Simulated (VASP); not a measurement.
SiGe: single point with PBE

Crystal: SiGe.

```xyz
8
Lattice="4.0740 0.0000 0.0000 0.0000 5.7616 0.0000 0.0000 0.0000 7.8654" Properties=species:S:1:pos:R:3 pbc="T T T"
Si    0.0000    0.0409    0.0239
Si    2.0370    1.3995    0.0239
Si    2.0370    2.9217    1.8729
Si    0.0000    4.2803    1.8729
Ge    0.0000   -0.0212    3.8412
Ge    2.0370    1.4616    3.8412
Ge    2.0370    2.8596    5.9209
Ge    0.0000    4.3423    5.9209
```

- Program: VASP 6.6.1
- Task: single point
- Functional: PBE
- Potentials or basis: VASP PAW PBE potentials, release 64 (Si, Ge_d)
- Cutoff: 410 eV
- k mesh: 6 × 6 × 4
- Occupations: gaussian, width 0.03 eV
- Spin: no spin polarisation

The pressure is -3.4 GPa. The largest force is 0.004 eV/Å and the band gap on the k mesh is 0.17 eV (least direct gap 0.41 eV).

Forces on the atoms (eV/Å):
```
Si   0.000 -0.001 -0.001
Si   0.000  0.001 -0.001
Si   0.000 -0.001  0.001
Si   0.000  0.001  0.001
Ge   0.000 -0.004  0.001
Ge   0.000  0.004  0.001
Ge   0.000 -0.004 -0.001
Ge   0.000  0.004 -0.001
```

Stress tensor (GPa, compression positive):
```
-5.06  0.00  0.00
 0.00 -4.55  0.00
 0.00  0.00 -0.63
```

Levels at points of the mesh, in eV from the valence-band top:
| k point | band 32 | band 33 | band 34 | band 35 | band 36 | band 37 | band 38 | band 39 | band 40 | band 41 |
| --- | --- | --- | --- | --- | --- | --- | --- | --- | --- | --- |
| (0.00, 0.00, 0.00) | -1.62 | -1.46 | -0.32 | -0.19 | 0.00 | 0.41 | 0.57 | 0.97 | 1.67 | 1.94 |
| (0.50, 0.00, 0.00) | -2.94 | -2.92 | -2.92 | -1.26 | -1.26 | 0.53 | 0.53 | 0.61 | 0.61 | 2.31 |
| (0.00, 0.50, 0.00) | -1.74 | -1.50 | -1.50 | -1.30 | -1.30 | 0.17 | 0.17 | 1.03 | 1.03 | 2.51 |
| (0.50, 0.50, 0.00) | -3.71 | -1.44 | -1.44 | -1.17 | -1.17 | 0.53 | 0.53 | 3.07 | 3.07 | 3.39 |
| (0.00, 0.00, 0.50) | -2.40 | -1.75 | -1.67 | -0.81 | -0.24 | 0.60 | 1.26 | 1.60 | 1.63 | 2.37 |
| (0.50, 0.00, 0.50) | -3.21 | -2.80 | -2.80 | -2.74 | -2.74 | 1.55 | 1.55 | 1.85 | 1.85 | 2.30 |
| (0.00, 0.50, 0.50) | -2.14 | -2.07 | -2.07 | -1.48 | -1.48 | 1.43 | 1.43 | 1.48 | 1.48 | 3.04 |
| (0.50, 0.50, 0.50) | -3.39 | -2.28 | -2.28 | -2.11 | -2.11 | 2.15 | 2.15 | 2.29 | 2.29 | 2.92 |

It took 3.6 min on 1 thread of Oxide Virtual Turin-like Processor, with other jobs on the host, peak memory 0.33 GiB.

Caveat: the cell stands under tension; semilocal functionals underestimate gaps, and a narrow one can read as zero. A k mesh can miss the band edges.
